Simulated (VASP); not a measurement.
Wanted: the native input for a VASP 6.6.1 run.

```yaml
Task: single point
Functional: PBE
Potentials_or_basis: VASP PAW PBE potentials, release 64 (Hf_pv, B)
Cutoff: 500 eV
k_mesh: 12 × 12 × 10
Occupations: gaussian, width 0.1 eV
Spin: no spin polarisation
Dipole_correction: no
Further_INCAR_settings: ALGO = Normal; EDIFF = 1e-06; NBANDS = 15
```

The structure of HfB2 lies in POSCAR:

```
HfB2
1.0
    3.1400000000      0.0000000000      0.0000000000
   -1.5700000000      2.7193197679      0.0000000000
    0.0000000000      0.0000000000      3.4800000000
Hf B
1 2
Direct
    0.0000000000      0.0000000000      0.0000000000
    0.3333333333      0.6666666667      0.5000000000
    0.6666666667      0.3333333333      0.5000000000
```

These files were run (other wordings do the same):

INCAR

```
SYSTEM = HfB2
ALGO = Normal ; EDIFF = 1E-6
ENCUT = 500 ; GGA = PE
GGA_COMPAT = .False. ; ISIF = 2
ISMEAR = 0 ; LASPH = .True.
LCHARG = .False. ; LREAL = .False.
LWAVE = .False. ; NBANDS = 15
NELM = 120 ; PREC = Accurate
SIGMA = 0.1
```

KPOINTS

```
k-points
0
Gamma
  12 12 10
  0 0 0
```

Potentials or basis: VASP PAW PBE potentials, release 64 (Hf_pv, B).

The run is started by

```console
$ cat potpaw_PBE.64/Hf_pv/POTCAR potpaw_PBE.64/B/POTCAR > POTCAR
$ mpirun -np 1 vasp_std > vasp.out
```

Results of the run:

| Property | Result |
| --- | --- |
| Pressure | 1.0 GPa |
| Band gap on the k mesh | zero (bands 8 and 9 overlap by 1.31 eV) |

Caveat: spin-orbit coupling is left out, which moves the levels of the heavy elements.

Wall time 46 s on 1 thread of Intel Xeon 8481C, on a shared host, peak memory 0.18 GiB.
